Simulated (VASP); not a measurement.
Input of a VASP 6.6.1 run:

The input INCAR:

```
SYSTEM = WF3
ALGO = Normal ; EDIFF = 1E-6
ENCUT = 520 ; GGA = PE
ISIF = 2 ; ISMEAR = 0
ISPIN = 2 ; LASPH = .TRUE.
LCHARG = .FALSE. ; LMAXMIX = 4
LORBIT = 11 ; LREAL = .FALSE.
LWAVE = .FALSE. ; MAGMOM = 2.2 0.05 0.05 0.09
NBANDS = 30 ; NELM = 150
PREC = Accurate ; SIGMA = 0.1
```

Contents of KPOINTS:

```
k-points
0
G
  6 6 6
  0 0 0
```

POSCAR

```
WF3
1.0
   -1.7728009361      1.7728009361      3.2706691264
    1.7728009361     -1.7728009361      3.2706691264
    1.7728009361      1.7728009361     -3.2706691264
W F
1 3
Direct
    0.0000000000      0.0000000000      0.0000000000
    0.7500000000      0.2500000000      0.5000000000
    0.2500000000      0.7500000000      0.5000000000
    0.5000000000      0.5000000000      0.0000000000
```

Potentials or basis: VASP PAW PBE potentials, release 64 (W_sv, F).

Command:

```sh
$ cat potpaw_PBE.64/W_sv/POTCAR potpaw_PBE.64/F/POTCAR > POTCAR
$ mpirun -np 1 vasp_std > vasp.out
```

Predict the band gap on the k mesh.

zero (filled and empty bands overlap).

Estimate the net moment.

2.98 μB per cell.

What does it give for the pressure?

0.2 GPa.

What does it give for the site moments?

W +2.51; F +0.01, +0.05 (each value once) μB.

Caveat: spin-orbit coupling is left out, which moves the levels of the heavy elements.

Timing: the PBE single point behind this (4 atoms in its input) needed 30 s of wall time on one MPI rank of Intel Xeon 6975P-C (Granite Rapids). The host was shared with other jobs, which can slow a run.
